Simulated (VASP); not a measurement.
# TiCo (Pm-3m) in VASP: settings compared

TiCo is run at these levels: PBEsol, LDA; tasks: vibrations by perturbation theory, elastic constants.

All numbers are computed with VASP 6.6.1; they aren't measurements. Logs are shortened: lines on timing, memory, paths and dates and some standing lists are left out, and cuts for length are marked.

## 1. The cell of the first run

Symmetry: Pm-3m, No. 221, cubic system. The conventional cell has a = 2.986 Å, b = 2.986 Å, c = 2.986 Å, α = 90.00°, β = 90.00°, γ = 90.00°. Co (site symmetry m-3m) has 8 Ti at 2.59 Å and 6 Co at 2.99 Å within 3.4 Å. Within 3.4 Å of Ti (site symmetry m-3m) lie 8 Co at 2.59 Å and 6 Ti at 2.99 Å.

## 2. Vibrations by perturbation theory, PBEsol, collinear spin, ferromagnetic start

INCAR reads:

```
PREC     = Accurate       # precision mode
ENCUT    = 520            # plane-wave cutoff, eV
EDIFF    = 1E-8           # SCF threshold, eV
ISMEAR   = -1             # smearing method
SIGMA    = 0.05           # smearing width, eV
LREAL    = False          # projectors in reciprocal space
LASPH    = True           # aspherical terms in the spheres
NELM     = 150            # most SCF steps
ALGO     = Normal         # electronic algorithm
ISIF     = 2              # what is computed and relaxed
LWAVE    = False          # write WAVECAR
LCHARG   = True           # write CHGCAR
ISPIN    = 2              # spin polarisation
MAGMOM   = 2 1            # initial moments
LORBIT   = 11             # projections on sites
LMAXMIX  = 4              # l up to which the mixer works
GGA      = PS             # functional
NBANDS   = 22             # bands
IBRION   = 8              # ionic algorithm
NSW      = 1              # ionic steps
```

KPOINTS reads:

```
regular mesh
0
Gamma
  7 7 7
```

POSCAR reads:

```
TiCo
1.0
    2.9861109900      0.0000000000      0.0000000000
    0.0000000000      2.9861109900      0.0000000000
    0.0000000000      0.0000000000      2.9861109900
Co Ti
1 1
Direct
    0.5000000000      0.5000000000      0.5000000000
    0.0000000000      0.0000000000      0.0000000000
```

Potentials or basis: VASP PAW PBE potentials, release 64 (Co, Ti_sv).

The run is started by

```
> cat potpaw_PBE.64/Co/POTCAR potpaw_PBE.64/Ti_sv/POTCAR > POTCAR
> mpirun -np 1 vasp_std > vasp.out
```

OUTCAR:

```text
PREC = Accurate
   ENCUT = 520
   EDIFF = 1E-8
   ISMEAR = -1
   LREAL = False
   LASPH = True
   NELM = 150
   ISIF = 2
   ISPIN = 2
   LORBIT = 11
   GGA = PS
   IBRION = 8
   NSW = 1

 ion  position               nearest neighbor table
   1  0.500  0.500  0.500-   2 2.59   2 2.59   2 2.59   2 2.59   2 2.59   2 2.59   2 2.59   2 2.59

   2  0.000  0.000  0.000-   1 2.59   1 2.59   1 2.59   1 2.59   1 2.59   1 2.59   1 2.59   1 2.59

  LATTYP: Found a simple cubic cell.
 ALAT       =     2.9861109900

  Lattice vectors:

 A1 = (   2.9861109900,   0.0000000000,   0.0000000000)
 A2 = (   0.0000000000,   2.9861109900,   0.0000000000)
 A3 = (   0.0000000000,   0.0000000000,   2.9861109900)

Analysis of symmetry for initial positions (statically):
=====================================================================
 Subroutine PRICEL returns:
 Original cell was already a primitive cell.

 Routine SETGRP: Setting up the symmetry group for a
 simple cubic supercell.

 Subroutine GETGRP returns: Found 48 space group operations
 (whereof 48 operations were pure point group operations)
 out of a pool of 48 trial point group operations.

The static configuration has the point symmetry O_h .

Analysis of symmetry for dynamics (positions and initial velocities):
=====================================================================
 Subroutine PRICEL returns:
 Original cell was already a primitive cell.

 Routine SETGRP: Setting up the symmetry group for a
 simple cubic supercell.

 Subroutine GETGRP returns: Found 48 space group operations
 (whereof 48 operations were pure point group operations)
 out of a pool of 48 trial point group operations.

The dynamic configuration has the point symmetry O_h .

Analysis of structural, dynamic, and magnetic symmetry:
[... 1186 lines left out ...]

 POSITION                                       TOTAL-FORCE (eV/Angst)
 -----------------------------------------------------------------------------------
      1.49306      1.49306      1.49306         0.000000      0.000000      0.000000
      0.00000      0.00000      0.00000         0.000000      0.000000      0.000000
 -----------------------------------------------------------------------------------
    total drift:                                0.000000      0.000000     -0.000000

  FREE ENERGIE OF THE ION-ELECTRON SYSTEM (eV)
  ---------------------------------------------------
  free  energy   TOTEN  =       -16.8877947000 eV

  energy  without entropy=      -16.8759005743  energy(sigma->0) =      -16.88184764

[... ionic steps 2 to 3 ...]

--------------------------------------- Ionic step        4  -------------------------------------------

------------------------ aborting loop because EDIFF is reached ----------------------------------------

[... ionic steps 5 to 6 ...]

--------------------------------------- Ionic step        7  -------------------------------------------

 Free energy of the ion-electron system (eV)
  ---------------------------------------------------
  ---------------------------------------------------
  free energy    TOTEN  =        -0.60414102 eV

  energy without entropy =       -0.60414098

------------------------ aborting loop because EDIFF is reached ----------------------------------------

 INTERNAL STRAIN TENSOR  FOR ION    2  DIRECTION 1   (eV/Angst):
 -----------------------------------------------------------------------------
    -0.05704  0.00000  0.00000
    -0.00000  0.03907  0.00000
     0.00000  0.00000  0.03907

 INTERNAL STRAIN TENSOR FOR ION    2 for displacements in x,y,z  (eV/Angst):
          X           Y           Z          XY          YZ          ZX
  --------------------------------------------------------------------------------
  x     0.00000     0.00000     0.00000     0.00000     0.00000     0.00000
  y     0.00000     0.00000     0.00000     0.00000     0.00000     0.00000
  z     0.00000     0.00000     0.00000     0.00000     0.00000     0.00000

 SECOND DERIVATIVES (NOT SYMMETRIZED)
 ------------------------------------
               1X          1Y          1Z          2X          2Y          2Z
  1X    -4.564048   -0.000000    0.000000    4.564048    0.000000   -0.000000
  1Y    -0.000000   -4.564048   -0.000000    0.000000    4.564048    0.000000
  1Z     0.000000    0.000000   -4.564048   -0.000000   -0.000000    4.564048
  2X     4.570171   -0.000000   -0.000000   -4.570171    0.000000    0.000000
  2Y    -0.000000    4.570171   -0.000000    0.000000   -4.570171    0.000000
  2Z     0.000000    0.000000    4.570171   -0.000000   -0.000000   -4.570171

 Eigenvectors and eigenvalues of the dynamical matrix
 ----------------------------------------------------

   1 f  =    6.500432 THz    40.843419 2PiTHz  216.831075 cm-1    26.883615 meV
             X         Y         Z           dx          dy          dz
      1.493055  1.493055  1.493055     0.645852    0.170697   -0.040818
      0.000000  0.000000  0.000000    -0.717012   -0.189505    0.045316
[... 21 lines left out ...]
   6 f/i=    0.002167 THz     0.013615 2PiTHz    0.072279 cm-1     0.008961 meV
             X         Y         Z           dx          dy          dz
      1.493055  1.493055  1.493055    -0.299292    0.668143   -0.126809
      0.000000  0.000000  0.000000    -0.269589    0.601833   -0.114224

--------------------------------------------------------------------------------------------------------

 ELASTIC MODULI CONTR FROM IONIC RELAXATION (kBar)
 Direction    XX          YY          ZZ          XY          YZ          ZX
 --------------------------------------------------------------------------------
 XX           0.0000      0.0000      0.0000      0.0000      0.0000      0.0000
 YY           0.0000      0.0000      0.0000      0.0000      0.0000      0.0000
 ZZ           0.0000      0.0000      0.0000      0.0000      0.0000      0.0000
 XY           0.0000      0.0000      0.0000      0.0000      0.0000      0.0000
 YZ           0.0000      0.0000      0.0000      0.0000      0.0000      0.0000
 ZX           0.0000      0.0000      0.0000      0.0000      0.0000      0.0000
 --------------------------------------------------------------------------------

 total charge

# of ion       s       p       d       tot
------------------------------------------
    1        0.526   0.457   7.306   8.289
    2        2.248   6.182   1.856  10.286
--------------------------------------------------
tot          2.775   6.638   9.162  18.575

 magnetization (x)

# of ion       s       p       d       tot
------------------------------------------
    1        0.027  -0.001   0.853   0.878
    2       -0.002  -0.011  -0.023  -0.036
--------------------------------------------------
tot          0.024  -0.012   0.830   0.842
```

stdout:

```text
POSCAR found type information on POSCAR CoTi
 POSCAR found :  2 types and       2 ions
 scaLAPACK will be used
 -----------------------------------------------------------------------------
|                                                                             |
|                                                                             |
|     You enforced a specific xc type in the INCAR file but a different       |
|     I HOPE YOU KNOW WHAT YOU ARE DOING!                                     |
|                                                                             |
 -----------------------------------------------------------------------------

 LDA part: xc-table for (Slater+PW92), standard interpolation
 POSCAR, INCAR and KPOINTS ok, starting setup
 FFT: planning ... GRIDC
 FFT: planning ... GRID_SOFT
 FFT: planning ... GRID
 WAVECAR not read
 entering main loop
 Linear response reoptimize wavefunctions to high precision
 Linear response DOF=           2
 Linear response progress:
 first order change of Fermi-energy   0.17888E-02
 force on displaced ion       1 direction 1 :  -4.564  -0.000   0.000
 Linear response progress:
 first order change of Fermi-energy  -0.17625E-02
 force on displaced ion       2 direction 1 :  -4.570  -0.000   0.000
 Linear response finished
```

Wall time 1.7 min (1 thread of Intel Xeon 6975P-C (Granite Rapids), shared host); peak memory 0.23 GiB.

Results:

```yaml
Net_moment: 0.80 μB per cell
Site_moments: Co +0.88; Ti -0.04 μB
Valence_electrons_inside_the_program's_atomic_spheres: Co 8.29; Ti 10.29
Highest_phonon_frequency_at_Γ: 217 cm⁻¹
```

Phonon frequencies in cm⁻¹ (negative: imaginary):
```csv
q point,frequencies
"(0.000, 0.000, 0.000)",0 0 0 217 217 217
```

Caveat: the cell stands under pressure or tension, which shifts response properties; the PAW data sets were made with another functional, which shifts forces and pressure a little.

## 3. Elastic constants, LDA, collinear spin, ferromagnetic start

INCAR reads:

```
SYSTEM = TiCo
ALGO = Normal
EDIFF = 1E-8
ENCUT = 600
IBRION = 6
ISIF = 3
ISMEAR = -1
ISPIN = 2
LASPH = .TRUE.
LCHARG = .TRUE.
LMAXMIX = 4
LORBIT = 11
LREAL = .FALSE.
LWAVE = .FALSE.
MAGMOM = 2 1
NBANDS = 22
NELM = 150
NFREE = 2
NSW = 1
POTIM = 0.015
PREC = Accurate
SIGMA = 0.05
```

KPOINTS reads:

```
k-points
0
G
  7 7 7
  0 0 0
```

POSCAR is that of step 2.

Potentials or basis: VASP PAW LDA potentials, release 64 (Co, Ti_sv).

The run is started by

```
> cat potpaw_LDA.64/Co/POTCAR potpaw_LDA.64/Ti_sv/POTCAR > POTCAR
> mpirun -np 1 vasp_std > vasp.out
```

It took 18 min on 1 thread of Intel Xeon 8259CL, shared host; peak memory 0.3 GiB.

Results (log left out):

```
Net moment                                            : 0.63 μB per cell
Site moments                                          : Co +0.63; Ti +0.01 μB
Valence electrons inside the program's atomic spheres : Co 8.32; Ti 10.30
Elastic constants C11, C12, C44                       : 216, 102, 45 GPa
Voigt bulk modulus                                    : 140 GPa
Highest phonon frequency at Γ                         : 193 cm⁻¹
```

Phonon frequencies in cm⁻¹ (negative: imaginary):
```csv
q point,frequencies
"(0.000, 0.000, 0.000)",0 0 0 193 193 193
```

Elastic tensor in Voigt notation (GPa, in the Cartesian axes of the cell as first typed):
```
216 102 102   0   0   0
102 216 102   0   0   0
102 102 216   0   0   0
  0   0   0  45   0   0
  0   0   0   0  45   0
  0   0   0   0   0  45
```

Clamped-ion elastic tensor (GPa):
```
216 102 102   0   0   0
102 216 102   0   0   0
102 102 216   0   0   0
  0   0   0  45   0   0
  0   0   0   0  45   0
  0   0   0   0   0  45
```

Pressure term: the cell is under a tension of 14.4 GPa (a pressure of −14.4 GPa), the mean of the first three numbers on the first "in kB" line of OUTCAR. By convention, VASP's IBRION = 6 tables give the curvature of the energy in logarithmic strain, while the moduli and stability follow from the slopes of stress against strain. In a stressed cell the two differ by the pressure in the nine constants of the upper-left block (C11, C12, …, C33). So 14.4 GPa was taken from those nine, and the others, such as C44, are unchanged. That makes C11 216 GPa in place of 230, and the Voigt bulk modulus 140 GPa in place of 154.

Caveat: the cell is under stress, which shifts elastic constants.

## 4. Vibrations by perturbation theory, PBEsol, collinear spin, ferromagnetic start

INCAR reads:

```
PREC = Accurate
ENCUT = 520
EDIFF = 1E-8
ISMEAR = -1
SIGMA = 0.05
LREAL = False
LASPH = True
NELM = 150
ALGO = Normal
ISIF = 2
LWAVE = False
LCHARG = False
ISPIN = 2
MAGMOM = 2 1
LORBIT = 11
LMAXMIX = 4
GGA = PS
NBANDS = 22
IBRION = 8
NSW = 1
```

KPOINTS reads:

```
regular mesh
0
Gamma
  8 8 8
```

POSCAR is that of step 3.

Potentials or basis: VASP PAW PBE potentials, release 64 (Co, Ti_sv).

The run is started by

```
> cat potpaw_PBE.64/Co/POTCAR potpaw_PBE.64/Ti_sv/POTCAR > POTCAR
> mpirun -np 1 vasp_std > vasp.out
```

OUTCAR:

```text
PREC = Accurate
   ENCUT = 520
   EDIFF = 1E-8
   ISMEAR = -1
   LREAL = False
   LASPH = True
   NELM = 150
   ISIF = 2
   ISPIN = 2
   LORBIT = 11
   GGA = PS
   IBRION = 8
   NSW = 1

 ion  position               nearest neighbor table
   1  0.500  0.500  0.500-   2 2.59   2 2.59   2 2.59   2 2.59   2 2.59   2 2.59   2 2.59   2 2.59

   2  0.000  0.000  0.000-   1 2.59   1 2.59   1 2.59   1 2.59   1 2.59   1 2.59   1 2.59   1 2.59

[... 1493 lines left out ...]
   1 f  =    5.954023 THz    37.410229 2PiTHz  198.604824 cm-1    24.623849 meV
             X         Y         Z           dx          dy          dz
      1.493055  1.493055  1.493055     0.669071    0.000000   -0.000000
      0.000000  0.000000  0.000000    -0.743198   -0.000000    0.000000
[... 21 lines left out ...]
   6 f/i=    0.003614 THz     0.022709 2PiTHz    0.120561 cm-1     0.014948 meV
             X         Y         Z           dx          dy          dz
      1.493055  1.493055  1.493055    -0.234313    0.705295   -0.000000
      0.000000  0.000000  0.000000    -0.210943    0.634948    0.000000

--------------------------------------------------------------------------------------------------------

 ELASTIC MODULI CONTR FROM IONIC RELAXATION (kBar)
 Direction    XX          YY          ZZ          XY          YZ          ZX
 --------------------------------------------------------------------------------
 XX           0.0000      0.0000      0.0000      0.0000      0.0000      0.0000
 YY           0.0000      0.0000      0.0000      0.0000      0.0000      0.0000
 ZZ           0.0000      0.0000      0.0000      0.0000      0.0000      0.0000
 XY           0.0000      0.0000      0.0000      0.0000      0.0000      0.0000
 YZ           0.0000      0.0000      0.0000      0.0000      0.0000      0.0000
 ZX           0.0000      0.0000      0.0000      0.0000      0.0000      0.0000
 --------------------------------------------------------------------------------

 total charge

# of ion       s       p       d       tot
------------------------------------------
    1        0.522   0.442   7.342   8.306
    2        2.248   6.181   1.848  10.277
--------------------------------------------------
tot          2.769   6.624   9.190  18.582

 magnetization (x)

# of ion       s       p       d       tot
------------------------------------------
    1        0.000   0.000   0.000   0.000
    2       -0.000  -0.000   0.000   0.000
--------------------------------------------------
tot          0.000  -0.000   0.000   0.000
```

stdout:

```text
POSCAR found type information on POSCAR CoTi
 POSCAR found :  2 types and       2 ions
 scaLAPACK will be used
 -----------------------------------------------------------------------------
|                                                                             |
|                                                                             |
|     You enforced a specific xc type in the INCAR file but a different       |
|     I HOPE YOU KNOW WHAT YOU ARE DOING!                                     |
|                                                                             |
 -----------------------------------------------------------------------------

 LDA part: xc-table for (Slater+PW92), standard interpolation
 POSCAR, INCAR and KPOINTS ok, starting setup
 FFT: planning ... GRIDC
 FFT: planning ... GRID_SOFT
 FFT: planning ... GRID
 WAVECAR not read
 entering main loop
 Linear response reoptimize wavefunctions to high precision
 Linear response DOF=           2
 Linear response progress:
 first order change of Fermi-energy   0.24632E-02
 force on displaced ion       1 direction 1 :  -3.827   0.000   0.000
 Linear response progress:
 first order change of Fermi-energy  -0.22777E-02
 force on displaced ion       2 direction 1 :  -3.836   0.000   0.000
 Linear response finished
```

Run time: 7.8 min. Hardware: 1 thread of Intel Xeon 8259CL, shared host; peak memory 0.29 GiB.

Results:

```yaml
Net_moment: 0.00 μB per cell
Valence_electrons_inside_the_program's_atomic_spheres: Co 8.31; Ti 10.28
Highest_phonon_frequency_at_Γ: 199 cm⁻¹
```

Phonon frequencies in cm⁻¹ (negative: imaginary):
```
              q point        frequencies
(0.000, 0.000, 0.000)  0 0 0 199 199 199
```

Caveat: the cell stands under pressure or tension, which shifts response properties; the PAW data sets were made with another functional, which shifts forces and pressure a little.
